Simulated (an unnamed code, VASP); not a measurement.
One calculation of Hg, two programs

INCAR

```
SYSTEM = Hg
  ALGO = Fast
  EDIFF = 1E-6
  ENCUT = 520
  GGA = PE
  ISIF = 2
  ISMEAR = 0
  LASPH = .True.
  LCHARG = .False.
  LREAL = .False.
  LWAVE = .False.
  NBANDS = 19
  NELM = 100
  PREC = Accurate
  SIGMA = 0.05
```

KPOINTS

```
k-points
0
Gamma
  12 12 8
  0 0 0
```

POSCAR

```
Hg
1.0
    3.4618096384      0.0000000000      0.0000000000
   -1.7309048192      2.9980150899      0.0000000000
    0.0000000000      0.0000000000      5.4875482800
Hg
2
Direct
    0.6666666700      0.3333333300      0.7500000000
    0.3333333300      0.6666666700      0.3183365286
```

Input for the unnamed code:

```yaml
crystal:
  lattice:
    - [3.4618096384, 0.0, 0.0]
    - [-1.7309048192, 2.9980150899, 0.0]
    - [0.0, 0.0, 5.48754828]
  atoms:
    - { symbol: Hg, position: [0.66666667, 0.33333333, 0.75] }
    - { symbol: Hg, position: [0.33333333, 0.66666667, 0.3183365286] }
basis:
  ecutwfc: 420
kpoints:
  mp_grid: { grid: [12, 12, 8] }
hamiltonian:
  xc: pbe
scf:
  occupations: { method: gaussian, width: 0.05 }
output:
  forces: true
  stress: true
  eigenvalues: true
  populations: true
```

Change from the starting cell: one atom moved.

Alike in both runs: task single point; functional PBE; k mesh 12 × 12 × 8; occupations gaussian, width 0.05 eV; no spin polarisation.

|  | VASP | unnamed code |
| --- | --- | --- |
| version | VASP 6.6.1 | unnamed code |
| potentials or method | VASP PAW PBE potentials, release 64 (Hg) | scalar-relativistic, plane waves, PAW |
| plane-wave cutoff (eV) | 520 | 420 |
| valence electrons in the cell | 24 | 40 |

The unnamed code gave:

```
gap on the k mesh at the Fermi level (eV)                     : none
pressure (GPa)                                                : 2.3
traceless stress, the component that is largest in VASP (GPa) : 0.38
rms of the force components (eV/Å)                            : 0.349
```

**Question.** What did VASP give for the same quantities?

**Answer.** gap on the k mesh at the Fermi level (eV): none; pressure (GPa): 2.4; traceless stress, the component that is largest in VASP (GPa): 0.42; rms of the force components (eV/Å): 0.365.

Atom by atom the forces differ by 0.016 eV/Å (rms over components). A gap of «none» marks a metal or a gap that the smearing closes. VASP's potentials hold 24 valence electrons a cell and the unnamed code's 40, so a difference there can come from the potentials and not from the codes.

Neither program's run includes spin-orbit coupling.

How long it took:

- unnamed code: 17 s of wall time on 1 thread (processor not recorded), started by `dft run input.yaml --threads 1 --pin off --max-ram 1331MiB --backend cpu --events-out ev --progress --plain --runs-dir out`.

Each run was timed once on a host shared with other jobs, which can slow it. A time includes anything else that the run computed. The unnamed code was a development build.
